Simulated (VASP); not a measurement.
## P: relaxation of cell and atoms with PBEsol+D3(BJ)

P:

```xyz
1
Lattice="2.3313 0.0000 0.0000 0.0000 2.3313 0.0000 0.0000 0.0000 2.3313" Properties=species:S:1:pos:R:3 pbc="T T T"
P     0.0000    0.0000    0.0000
```

This isn't the form of P at room conditions, which is orthorhombic.

```yaml
Program: VASP 6.6.1
Task: relaxation of cell and atoms
Functional: PBEsol
Dispersion: D3(BJ)
Potentials_or_basis: VASP PAW PBE potentials, release 64 (P)
Cutoff: 500 eV
k_mesh: 18 × 18 × 18
Occupations: gaussian, width 0.1 eV
Spin: no spin polarisation
Target_pressure: 18.75 GPa
Dipole_correction: no
Further_INCAR_settings: ALGO = Normal; EDIFF = 1e-07; IBRION = 2; EDIFFG = -0.004; NSW = 70; ISIF = 3
```

```json
{"Relaxed volume": "12.29 Å³/atom", "Relaxed cell": "a = 2.308 Å, b = 2.308 Å, c = 2.308 Å, α = 90.00°, β = 90.00°, γ = 90.00°", "Space group after relaxing (to 0.1 Å)": "Pm-3m (No. 221)", "Energy change on relaxing (the run minimises the enthalpy)": "+37.2 meV/atom", "Ionic steps": "4", "Pressure after relaxing": "18.8 GPa", "Band gap on the k mesh": "zero (an odd number of electrons rules out a gap without spin polarisation)", "Dispersion energy per atom": "-0.463 eV"}
```

Step by step:
```csv
step,energy change (eV),largest force (eV/Å),pressure (GPa),volume (Å³)
1,0.0000,0.0000,12.58,12.67
2,0.1090,0.0000,28.16,11.80
3,0.0364,0.0000,18.64,12.30
4,0.0372,0.0000,18.78,12.29
```

Final structure:
```yaml
crystal:
  lattice:
    - [2.30759, 0.00000, 0.00000]
    - [0.00000, 2.30759, 0.00000]
    - [0.00000, 0.00000, 2.30759]
  atoms:
    - { symbol: P, position: [0.00000, 0.00000, 0.00000] }
```

Levels at points of the mesh, in eV from the Fermi level:
```
           k point  band 1  band 2  band 3  band 4  band 5  band 6
(0.00, 0.00, 0.00)  -18.29    6.07    6.07    6.07    6.66    6.66
(0.50, 0.00, 0.00)  -13.01  -10.20    9.65    9.70    9.70   15.19
(0.50, 0.50, 0.00)   -7.17   -6.07   -6.07   -0.16   13.12   18.18
(0.50, 0.50, 0.50)   -2.27   -2.27   -2.27    0.62    4.10    4.10
```

Wall time 26 s on 1 thread of Intel(R) Xeon(R) Processor (Emerald Rapids), on a shared host, peak memory 0.14 GiB.

Caveat: the cell is relaxed towards a set pressure, so the run minimises the enthalpy, not the energy; the PAW data sets were made with another functional, which shifts forces and pressure a little; an odd number of electrons without spin polarisation forces a metal; a magnetic or distorted state may lie lower.
